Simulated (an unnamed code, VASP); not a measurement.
**Two plane-wave programs on GaSb**

File POSCAR:

```
GaSb
1.0
    0.0000000000      2.9712576435      2.9712576435
    2.9712576435      0.0000000000      2.9712576435
    2.9712576435      2.9712576435      0.0000000000
Ga Sb
1 1
Direct
    0.0000000000      0.0000000000      0.0000000000
    0.2500000000      0.2500000000      0.2500000000
```

File INCAR.step1:

```
SYSTEM = GaSb
PREC = Accurate
ENCUT = 520
ISMEAR = 0
SIGMA = 0.02
LREAL = .FALSE.
LASPH = .TRUE.
NELM = 80
NBANDS = 16
GGA = PE
ALGO = Normal
EDIFF = 1E-4
LWAVE = .TRUE.
LCHARG = .FALSE.
```

Contents of INCAR.step2:

```
SYSTEM = GaSb
PREC = Accurate
ENCUT = 520
EDIFF = 1E-7
ISMEAR = 0
SIGMA = 0.02
LREAL = .FALSE.
LASPH = .TRUE.
NELM = 80
ALGO = Normal
ISIF = 2
LWAVE = .FALSE.
LCHARG = .TRUE.
METAGGA = R2SCAN
LMIXTAU = .TRUE.
LELF = .TRUE.
LVHAR = .TRUE.
NBANDS = 16
ISTART = 1
```

Contents of KPOINTS:

```
Automatic mesh
0
G
  10 10 10
  0 0 0
```

Input for the unnamed code:

```yaml
crystal:
  lattice:
    - [0.0, 2.9712576435, 2.9712576435]
    - [2.9712576435, 0.0, 2.9712576435]
    - [2.9712576435, 2.9712576435, 0.0]
  atoms:
    - { symbol: Ga, position: [0.0, 0.0, 0.0] }
    - { symbol: Sb, position: [0.25, 0.25, 0.25] }
basis:
  ecutwfc: 500
kpoints:
  mp_grid: { grid: [10, 10, 10] }
hamiltonian:
  xc: r2scan
scf:
  occupations: { method: gaussian, width: 0.02 }
output:
  forces: true
  stress: true
  eigenvalues: true
```

Alike in both runs: task single point; functional r2SCAN; k mesh 10 × 10 × 10; occupations gaussian, width 0.02 eV; no spin polarisation.

|  | VASP | unnamed code |
| --- | --- | --- |
| version | VASP 6.6.1 | unnamed code |
| potentials or method | VASP PAW PBE potentials, release 64 (Ga_d, Sb) | scalar-relativistic, plane waves, PAW |
| plane-wave cutoff (eV) | 520 | 500 |
| valence electrons in the cell | 18 | 28 |

VASP gave:

| Quantity | Value |
| --- | --- |
| gap on the k mesh at the Fermi level (eV) | 0.90 |
| least direct gap on the mesh (eV) | 1.13 |
| pressure (GPa) | 6.4 |

Q: Which values does the unnamed code return?

A: gap on the k mesh at the Fermi level (eV): 0.91; least direct gap on the mesh (eV): 1.15; pressure (GPa): 6.3.

VASP's potentials were made for PBE, not for r2SCAN. VASP's potentials hold 18 valence electrons a cell and the unnamed code's 28, so a difference there can come from the potentials and not from the codes.

Spin-orbit coupling is off throughout.

Time and hardware:

|  | unnamed code | VASP |
| --- | --- | --- |
| wall time | 12 s | not given |
| run on | 1 thread | 1 core |
| processor | Arm Neoverse V1 | AMD EPYC 7R13 (Zen 3) |
| launch command | `dft run input.yaml --threads 1 --pin off --max-ram 2560MiB --backend cpu --events-out ev --progress --plain --runs-dir out` | `mpirun -np 1 vasp_std > vasp.out` |

Each run was timed once on a shared host, so it is rough. A time includes anything else that the run computed. The unnamed code was a development build. These times show the scale of the cost.
